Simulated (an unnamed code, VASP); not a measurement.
**One calculation of Y, two programs**

INCAR

```
  PREC = Accurate
  ENCUT = 500
  EDIFF = 1E-7
  ISMEAR = -1
  SIGMA = 0.05
  LREAL = False
  LASPH = True
  NELM = 200
  ALGO = Normal
  ISIF = 3
  LWAVE = False
  LCHARG = False
  MAGMOM = 0 0 0 0 0 0
  LORBIT = 11
  LSORBIT = True
  GGA_COMPAT = False
  LORBMOM = True
  LMAXMIX = 4
  GGA = PE
  IBRION = 2
  NSW = 60
  EDIFFG = -0.005
  NELMIN = 4
  KPAR = 4
```

Contents of KPOINTS:

```
regular mesh
0
Gamma
  13 13 7
```

The input POSCAR:

```
Y
1.0
    3.6077462290      0.0000000000      0.0000000000
   -1.8038731145      3.1243998848      0.0000000000
    0.0000000000      0.0000000000      5.8445488911
Y
2
Direct
    0.3333333333      0.6666666667      0.2500000000
    0.6666666667      0.3333333333      0.7500000000
```

Input for the unnamed code:

```yaml
crystal:
  lattice:
    - [3.607746229, 0.0, 0.0]
    - [-1.8038731145, 3.1243998848, 0.0]
    - [0.0, 0.0, 5.8445488911]
  atoms:
    - { symbol: "Y", position: [0.3333333333, 0.6666666667, 0.25] }
    - { symbol: "Y", position: [0.6666666667, 0.3333333333, 0.75] }
kpoints:
  mp_grid: { grid: [13, 13, 7] }
scf:
  occupations: { method: fermi_dirac, width: 0.05 }
hamiltonian:
  xc: pbe
  pseudopotentials: { kind: paw_fr }
output:
  forces: true
  stress: true
  write_density: true
  write_potential: true
  elf: true
  volumetric_format: npy
relax:
  f_tol: 0.005
  max_steps: 40
  cell: {}
magnetization:
  noncollinear: true
  spin_orbit: true
```

Alike in both runs: task relaxation of cell and atoms; functional PBE; k mesh 13 × 13 × 7; occupations fermi-dirac, width 0.05 eV; non-collinear spin, spin-orbit coupling.

```csv
,VASP,unnamed code
version,VASP 6.6.1,unnamed code
potentials or method,"VASP PAW PBE potentials, release 64 (Y_sv)","PAW with the unnamed code's default frozen-core files, fully relativistic files with spin-orbit coupling"
plane-wave cutoff (eV),500,420
valence electrons in the cell,22,22
```

|  | VASP | unnamed code | unnamed code less VASP |
| --- | --- | --- | --- |
| relaxed volume (Å³/atom) | 32.80 | 32.89 | +0.088 |
| relaxed length of the cell vector where the two differ most in proportion (Å) | 3.653 | 3.656 | +0.0034 |

How long it took:

- unnamed code: 21 s of wall time on 2 threads of an Intel Xeon 6975P-C (Granite Rapids), started by `dft run input.yaml --threads 2 --pin off --max-ram 5120MiB --backend cpu --events-out ev --progress --plain --runs-dir out`.

Each run was timed once on a host shared with other jobs, which can slow it. The unnamed code's time covers its whole relaxation, of 5 steps. The unnamed code was a development build.
